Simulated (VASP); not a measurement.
Here is a VASP 6.6.1 calculation.

INCAR

```
PREC     = Accurate       # precision mode
ENCUT    = 600            # plane-wave cutoff, eV
EDIFF    = 1E-7           # SCF threshold, eV
ISMEAR   = 0              # smearing method
SIGMA    = 0.15           # smearing width, eV
LREAL    = F              # projectors in reciprocal space
LASPH    = T              # aspherical terms in the spheres
NELM     = 120            # most SCF steps
ALGO     = Normal         # electronic algorithm
ISIF     = 3              # what is computed and relaxed
LWAVE    = F              # write WAVECAR
LCHARG   = F              # write CHGCAR
GGA      = PE             # functional
IBRION   = 2              # ionic algorithm
NSW      = 36             # ionic steps
EDIFFG   = -0.08          # ionic threshold
GGA_COMPAT= F            
NELMIN   = 4
```

The input KPOINTS:

```
Automatic mesh
0
Gamma
  3 3 3
```

POSCAR

```
BaAgF3
1.0
    4.1991921900      0.0000000000      0.0000000000
    0.0000000000      4.3346500100      0.0000000000
    0.0000000000      0.0000000000      4.5633027600
Ba Ag F
1 1 3
Direct
    0.5000000000      0.5000000000      0.5000000000
    0.0000000000      0.0000000000      0.0000000000
    0.0000000000      0.5000000000      0.5000000000
    0.5000000000      0.5000000000      0.0000000000
    0.5000000000      0.0000000000      0.5000000000
```

Potentials or basis: VASP PAW PBE potentials, release 64 (Ba_sv, Ag, F).

Command:

```console
$ cat potpaw_PBE.64/Ba_sv/POTCAR potpaw_PBE.64/Ag/POTCAR potpaw_PBE.64/F/POTCAR > POTCAR
$ mpirun -np 1 vasp_std > vasp.out
```

Task: What does it give for the band gap on the k mesh?

Result: 1.12 eV.

Task: Predict the relaxed volume.

Result: 25.32 Å³/atom.

Task: Predict the relaxed cell.

Result: a = 4.996 Å, b = 5.028 Å, c = 5.039 Å, α = 90.00°, β = 90.00°, γ = 90.00°.

The path:
| step | energy change (eV) | largest force (eV/Å) | pressure (GPa) | volume (Å³) |
| --- | --- | --- | --- | --- |
| 1 | 0.0000 | 0.0000 | 43.15 | 83.06 |
| 2 | -3.8073 | 0.0000 | -6.70 | 148.90 |
| 3 | -4.3254 | 0.0000 | 0.99 | 124.09 |
| 4 | -4.3329 | 0.0000 | 0.00 | 126.58 |

Caveat: the k points lie up to 0.42 Å⁻¹ apart in the final cell; the volume moved by over 15 % at a fixed basis, so the end points are rough; spin-orbit coupling is left out, which moves the levels of the heavy elements.

Cost: the PBE cell relaxation behind this (5 atoms in its input) took 88 s on one MPI rank of Intel Xeon 8481C. The host was shared with other jobs, which can slow a run.
